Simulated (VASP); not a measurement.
# TiSi16 (a cell with a defect) in VASP: notebook, part 2 of 2

VASP 6.6.1.

## (4) Single point, PBEsol

INCAR

```
  PREC = Accurate
  ENCUT = 520
  EDIFF = 1E-6
  ISMEAR = -1
  SIGMA = 0.02
  LREAL = Auto
  LASPH = True
  NELM = 80
  ALGO = Normal
  ISIF = 2
  LWAVE = False
  LCHARG = False
  GGA = PS
  NBANDS = 52
```

KPOINTS

```
regular mesh
0
Gamma
  2 2 2
```

POSCAR

```
TiSi16
1.0
    0.0000000000      5.4300000000      5.4300000000
    5.4300000000      0.0000000000      5.4300000000
    5.4300000000      5.4300000000      0.0000000000
Si Ti
16 1
Direct
   -0.0030659300      0.0032622468     -0.0034675875
    0.1209209024      0.1371951197      0.1205656538
   -0.0032142726      0.0033245856      0.5024275322
    0.1292623389      0.1238724678      0.6229593923
    0.0001295580      0.5002728361     -0.0006660221
    0.1209299263      0.6212991713      0.1205779926
   -0.0032104972      0.4974252302      0.5024394107
    0.1208569982      0.6214035912      0.6363039595
    0.5029048803      0.0031980663     -0.0035879374
    0.6233584715      0.1238628913      0.1288829650
    0.4997195212      0.0004381215      0.4993561694
    0.6232773481      0.1238267035      0.6228725599
    0.5029155617      0.4974494475     -0.0035827808
    0.6370052486      0.6212868324      0.1203929098
    0.5028987109      0.4973799263      0.5023007366
    0.6232816759      0.6299765193      0.6228774401
    0.2499925414      0.7502910681      0.2494151934
```

Command:

```
$ cat potpaw_PBE.64/Si/POTCAR potpaw_PBE.64/Ti_sv/POTCAR > POTCAR
$ mpirun -np 1 vasp_std > vasp.out
```

Wall time 5.5 min (1 thread of Intel Xeon Platinum 8259CL at 2.50GHz (Skylake/Cascade Lake), shared host); peak memory 0.49 GiB.

It converged, with:

```
Free energy            : -98.3262 eV
Pressure               : 2.1 GPa
Largest force          : 0.007 eV/Å
Band gap on the k mesh : zero (bands 38 and 39 overlap by 0.41 eV)
```

Forces on the atoms (eV/Å):
```
Si   0.000 -0.003  0.000
Si   0.000 -0.004  0.001
Si   0.001  0.000  0.000
Si  -0.004  0.005  0.004
Si   0.002  0.004 -0.002
Si  -0.001 -0.003  0.000
Si   0.000  0.001 -0.001
Si  -0.001  0.000  0.000
Si   0.000  0.001  0.003
Si   0.003  0.005 -0.003
Si   0.000  0.003  0.000
Si  -0.002 -0.002 -0.004
Si  -0.003  0.001  0.000
Si  -0.001  0.000  0.001
Si   0.000  0.001  0.000
Si   0.004 -0.002  0.002
Ti   0.000 -0.005  0.000
```

Levels at points of the mesh, in eV from the Fermi level:
```csv
k point,band 35,band 36,band 37,band 38,band 39,band 40
"(0.00, 0.00, 0.00)",-0.95,-0.95,-0.38,-0.38,-0.38,-0.13
"(0.50, 0.00, 0.00)",-1.30,-1.30,-0.27,0.03,0.03,0.44
"(0.00, 0.50, 0.00)",-1.30,-1.30,-0.27,0.03,0.03,0.44
"(0.00, 0.00, 0.50)",-1.30,-1.30,-0.27,0.03,0.03,0.44
"(0.50, 0.50, 0.50)",-1.30,-1.30,-0.27,0.03,0.03,0.44
"(0.50, 0.50, 0.00)",-1.94,-1.82,-0.71,-0.04,0.59,0.59
"(0.00, 0.50, 0.50)",-1.94,-1.82,-0.71,-0.04,0.59,0.59
"(0.50, 0.00, 0.50)",-1.94,-1.82,-0.71,-0.04,0.59,0.59
```

Caveat: the k points lie up to 0.50 Å⁻¹ apart; the PAW data sets were made with another functional, which shifts forces and pressure a little.

## (5) Single point, PBEsol

INCAR

```
  ALGO = Normal
  EDIFF = 1E-7
  ENCUT = 520
  GGA = PS
  ISIF = 2
  ISMEAR = -1
  LASPH = True
  LCHARG = False
  LREAL = Auto
  LWAVE = False
  NBANDS = 52
  NELM = 100
  PREC = Accurate
  SIGMA = 0.02
```

KPOINTS

```
k-points
0
Gamma
  2 2 2
```

POSCAR

```
TiSi16
1.0
    0.0000000000      5.4300000000      5.4300000000
    5.4300000000      0.0000000000      5.4300000000
    5.4300000000      5.4300000000      0.0000000000
Si Ti
16 1
Direct
    0.0007627072      0.0016439227      0.0014361878
    0.1241089319      0.1252279006      0.1249958564
    0.0007007366      0.0015841621      0.4954300184
    0.1214712707      0.1218896869      0.6278970534
    0.0006987109      0.4956662983      0.0013613260
    0.1214714549      0.6280966851      0.1217235727
   -0.0123213628      0.5039545120      0.5037909761
    0.1212436464      0.6281243094      0.6278858195
    0.4945709945      0.0016558932      0.0014363720
    0.6271588398      0.1221063536      0.1219400552
    0.5033094843     -0.0121325046      0.5039691529
    0.6271234807      0.1219360037      0.6279271639
    0.5033244936      0.5041475138     -0.0122694291
    0.6271279926      0.6281683241      0.1217290976
    0.5030953959      0.5040267035      0.5037889503
    0.6246786372      0.6246845304      0.6245609576
    0.3744539595      0.3749046041      0.3747447514
```

Command:

```
$ cat potpaw_PBE.64/Si/POTCAR potpaw_PBE.64/Ti_sv/POTCAR > POTCAR
$ mpirun -np 1 vasp_std > vasp.out
```

Wall time 4.3 min (1 thread of Intel Xeon Platinum 8259CL at 2.50GHz (Skylake/Cascade Lake), shared host); peak memory 0.5 GiB.

The run converged. Its results:

- Free energy: -98.3269 eV
- Pressure: 2.1 GPa
- Largest force: 0.007 eV/Å
- Band gap on the k mesh: zero (bands 38 and 39 overlap by 0.41 eV)

Forces in eV/Å, atoms in the order of the input:
```
Si   0.002  0.002  0.002
Si  -0.003  0.002  0.002
Si   0.000 -0.004  0.003
Si   0.001  0.001  0.002
Si   0.000  0.003 -0.003
Si   0.001  0.002  0.000
Si   0.000 -0.004 -0.003
Si  -0.003  0.001  0.001
Si   0.005 -0.004 -0.003
Si   0.001  0.002  0.002
Si  -0.003  0.000 -0.004
Si   0.000  0.002  0.001
Si  -0.003 -0.006  0.000
Si   0.000  0.002  0.001
Si   0.001  0.001  0.000
Si   0.006  0.003  0.002
Ti  -0.004 -0.003 -0.002
```

Levels at points of the mesh, in eV from the Fermi level:
| k point | band 33 | band 34 | band 35 | band 36 | band 37 | band 38 | band 39 | band 40 | band 41 | band 42 |
| --- | --- | --- | --- | --- | --- | --- | --- | --- | --- | --- |
| (0.00, 0.00, 0.00) | -1.66 | -0.95 | -0.95 | -0.95 | -0.38 | -0.38 | -0.37 | -0.13 | -0.13 | 0.22 |
| (0.50, 0.00, 0.00) | -1.93 | -1.93 | -1.30 | -1.30 | -0.28 | 0.03 | 0.03 | 0.44 | 0.44 | 0.79 |
| (0.00, 0.50, 0.00) | -1.93 | -1.93 | -1.30 | -1.30 | -0.27 | 0.03 | 0.04 | 0.44 | 0.44 | 0.79 |
| (0.00, 0.00, 0.50) | -1.93 | -1.93 | -1.30 | -1.30 | -0.27 | 0.03 | 0.04 | 0.44 | 0.44 | 0.79 |
| (0.50, 0.50, 0.50) | -1.93 | -1.93 | -1.30 | -1.30 | -0.27 | 0.03 | 0.03 | 0.44 | 0.44 | 0.79 |
| (0.50, 0.50, 0.00) | -2.41 | -1.94 | -1.94 | -1.82 | -0.71 | -0.04 | 0.59 | 0.59 | 1.09 | 1.33 |
| (0.00, 0.50, 0.50) | -2.41 | -1.94 | -1.94 | -1.82 | -0.71 | -0.04 | 0.59 | 0.59 | 1.09 | 1.33 |
| (0.50, 0.00, 0.50) | -2.41 | -1.94 | -1.94 | -1.82 | -0.71 | -0.04 | 0.59 | 0.59 | 1.09 | 1.33 |

Caveat: the k points lie up to 0.50 Å⁻¹ apart; the PAW data sets were made with another functional, which shifts forces and pressure a little.
